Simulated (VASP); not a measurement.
A run of VASP 6.6.1:

File INCAR:

```
  PREC = Accurate
  ENCUT = 700
  EDIFF = 1E-6
  ISMEAR = 0
  SIGMA = 0.1
  LREAL = F
  LASPH = T
  NELM = 200
  ALGO = Normal
  ISIF = 2
  LWAVE = F
  LCHARG = F
  ISPIN = 2
  MAGMOM = 0 0 0 1 1 0
  LORBIT = 11
  LMAXMIX = 4
  GGA = PE
  NBANDS = 44
  GGA_COMPAT = F
```

File KPOINTS:

```
Automatic mesh
0
Gamma
  3 3 4
```

File POSCAR:

```
Sr3Ta2O
1.0
    5.8230094900      0.0000000000      0.0000000000
   -2.9115047400      5.0428741400      0.0000000000
    0.0000000000      0.0000000000      5.5259330500
Sr Ta O
3 2 1
Direct
    0.5000000000      0.0000000000      0.0000000000
    0.0000000000      0.5000000000      0.0000000000
    0.5000000000      0.5000000000      0.0000000000
    0.0000000000      0.0000000000      0.7915370300
    0.0000000000      0.0000000000      0.2084629700
    0.0000000000      0.0000000000      0.5000000000
```

Potentials or basis: VASP PAW PBE potentials, release 64 (Sr_sv, Ta_sv_GW, O).

The run is started by

```console
$ cat potpaw_PBE.64/Sr_sv/POTCAR potpaw_PBE.64/Ta_sv_GW/POTCAR potpaw_PBE.64/O/POTCAR > POTCAR
$ mpirun -np 1 vasp_std > vasp.out
```

Hardware: 1 thread of Intel(R) Xeon(R) 6975P-C (Granite Rapids), with other jobs on the host.

Q: Estimate the wall time of this run.

A: Wall time 3.4 min on 1 thread of Intel(R) Xeon(R) 6975P-C (Granite Rapids), on a shared host, peak memory 0.53 GiB. Counts: scf iterations 24, k points 9.
